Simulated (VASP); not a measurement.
Write the native input for VASP 6.6.1 that does the following.

* Task: single point
* Functional: r2SCAN
* Potentials or basis: VASP PAW PBE potentials, release 64 (Ti_sv)
* Cutoff: 550 eV
* k mesh: 6 × 6 × 4
* Occupations: gaussian, width 0.1 eV
* Spin: no spin polarisation
* Dipole correction: no
* Further INCAR settings: ALGO = Normal; EDIFF = 1e-06; NBANDS = 19

The system is Ti.

```
Ti
1.0
     2.95000    0.00000    0.00000
    -1.47500    2.55477    0.00000
     0.00000    0.00000    4.68000
Ti
2
Direct
  0.33333 0.66667 0.25000
  0.66667 0.33333 0.75000
```

These files were run (other wordings do the same):

POSCAR

```
Ti
1.0
    2.9500000000      0.0000000000      0.0000000000
   -1.4750000000      2.5547749412      0.0000000000
    0.0000000000      0.0000000000      4.6800000000
Ti
2
Direct
    0.3333333333      0.6666666667      0.2500000000
    0.6666666667      0.3333333333      0.7500000000
```

INCAR.step1

```
SYSTEM = Ti
PREC = Accurate
ENCUT = 550
ISMEAR = 0
SIGMA = 0.1
LREAL = .FALSE.
LASPH = .TRUE.
NELM = 120
NBANDS = 19
GGA = PE
ALGO = Normal
EDIFF = 1E-5
LWAVE = .TRUE.
LCHARG = .FALSE.
GGA_COMPAT = .FALSE.
```

INCAR.step2

```
SYSTEM = Ti
PREC = Accurate
ENCUT = 550
EDIFF = 1E-6
ISMEAR = 0
SIGMA = 0.1
LREAL = .FALSE.
LASPH = .TRUE.
NELM = 120
ALGO = Normal
ISIF = 2
LWAVE = .FALSE.
LCHARG = .FALSE.
METAGGA = R2SCAN
LMIXTAU = .TRUE.
NBANDS = 19
ISTART = 1
GGA_COMPAT = .FALSE.
```

KPOINTS

```
Automatic mesh
0
G
  6 6 4
  0 0 0
```

Potentials or basis: VASP PAW PBE potentials, release 64 (Ti_sv).

Launch:

```sh
$ cat potpaw_PBE.64/Ti_sv/POTCAR > POTCAR
$ cp INCAR.step1 INCAR
$ mpirun -np 1 vasp_std > vasp.out
$ cp INCAR.step2 INCAR
$ mpirun -np 1 vasp_std > vasp.out
```

It gave:

```yaml
Pressure: -1.5 GPa
Band_gap_on_the_k_mesh: zero (bands 12 and 13 overlap by 1.21 eV)
```

Caveat: the k points lie up to 0.41 Å⁻¹ apart, too coarse for converged energies and pressures of a metal; the PAW data sets were made with another functional, which shifts forces and pressure a little.

Run time: 55 s on 1 thread of Intel Xeon 8481C, with other jobs on the host, peak memory 0.16 GiB.
